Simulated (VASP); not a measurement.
Slab: PdSO, a slab with vacuum.

```
Pd O S
1.0
     3.28952    0.00000    0.00000
    -1.64476    2.84881    0.00000
     0.00000    0.00000   29.16413
Pd O S
1 1 1
Direct
  0.00000 0.00000 0.31204
  0.33333 0.66667 0.34501
  0.66667 0.33333 0.26874
```

Base run:

| Property | Result |
| --- | --- |
| Program | VASP 6.6.1 |
| Functional | r2SCAN |
| Potentials or basis | VASP PAW PBE potentials, release 64 (Pd, O, S) |
| Cutoff | 520 eV |
| k mesh | 12 × 12 × 1 |
| Occupations | gaussian, width 0.01 eV |
| Spin | no spin polarisation |

Its results: band gap on the k mesh 0.99 eV, indirect (least direct gap 1.55 eV); largest force 0.031 eV/Å.

Q: The run is repeated on the same cell with these changes: functional from r2SCAN to LDA; potentials or basis from VASP PAW PBE potentials, release 64 (Pd, O, S) to VASP PAW LDA potentials, release 64 (Pd, O, S). What comes out?

A: Band gap on the k mesh 0.77 eV, indirect (least direct gap 1.28 eV); largest force 0.626 eV/Å.

Caveats: the PAW data sets were made with another functional, which shifts forces and pressure a little (some runs).

A k mesh can miss the band edges.

Wall time of the runs with 3 atoms in the input: LDA single point, 73 s; r2SCAN single point, 4.7 min. They ran on one MPI rank of Intel Xeon 6975P-C (Granite Rapids). Launch command: `mpirun -np 1 vasp_std > vasp.out`. This isn't a like-for-like benchmark. The hosts were shared, so the times are rough.
